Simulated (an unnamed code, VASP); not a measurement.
# Te in VASP and in the unnamed code

The input INCAR:

```
  PREC = Accurate
  ENCUT = 520
  EDIFF = 1E-6
  ISMEAR = -1
  SIGMA = 0.1
  LREAL = F
  LASPH = T
  NELM = 80
  ALGO = Normal
  ISIF = 2
  LWAVE = F
  LCHARG = F
  GGA = PE
  NBANDS = 9
```

Contents of KPOINTS:

```
Automatic mesh
0
Gamma
  18 18 18
```

File POSCAR:

```
Te
1.0
    0.0000000000      2.4822331243      2.4822331243
    2.4822331243      0.0000000000      2.4822331243
    2.4822331243      2.4822331243      0.0000000000
Te
1
Direct
    0.0000000000      0.0000000000      0.0000000000
```

Input for the unnamed code:

```yaml
crystal:
  lattice:
    - [0.0, 2.4822331243, 2.4822331243]
    - [2.4822331243, 0.0, 2.4822331243]
    - [2.4822331243, 2.4822331243, 0.0]
  atoms:
    - { symbol: Te, position: [0.0, 0.0, 0.0] }
hamiltonian:
  xc: pbe
  pseudopotentials:
    kind: paw
    paw:
      Te: "pseudopotentials/Te.paw"
basis:
  ecutwfc: 420
  fft_grid_basis: typed
kpoints:
  mp_grid: { grid: [18, 18, 18], shift: [0, 0, 0] }
magnetization:
  spin_polarized: false
scf:
  occupations: { method: fermi_dirac, width: 0.1 }
output:
  stress: true
```

Alike in both runs: task single point; functional PBE; k mesh 18 × 18 × 18; occupations fermi-dirac, width 0.1 eV; no spin polarisation.

|  | VASP | unnamed code |
| --- | --- | --- |
| version | VASP 6.6.1 | unnamed code |
| potentials or method | VASP PAW PBE potentials, release 64 (Te) | plane waves (420 eV) with PAW, scalar-relativistic |
| plane-wave cutoff (eV) | 520 | 420 |
| valence electrons in the cell | 6 | 16 |

The unnamed code gave:

```
pressure (GPa) : -3.4
```

Q: Which values does VASP return?

A: Pressure (GPa): -3.5.

The functional is the same, so the differences come from potentials, cutoffs and numerics. VASP's potentials hold 6 valence electrons a cell and the unnamed code's 16, so a difference there can come from the potentials and not from the codes.

Neither program's run includes spin-orbit coupling.
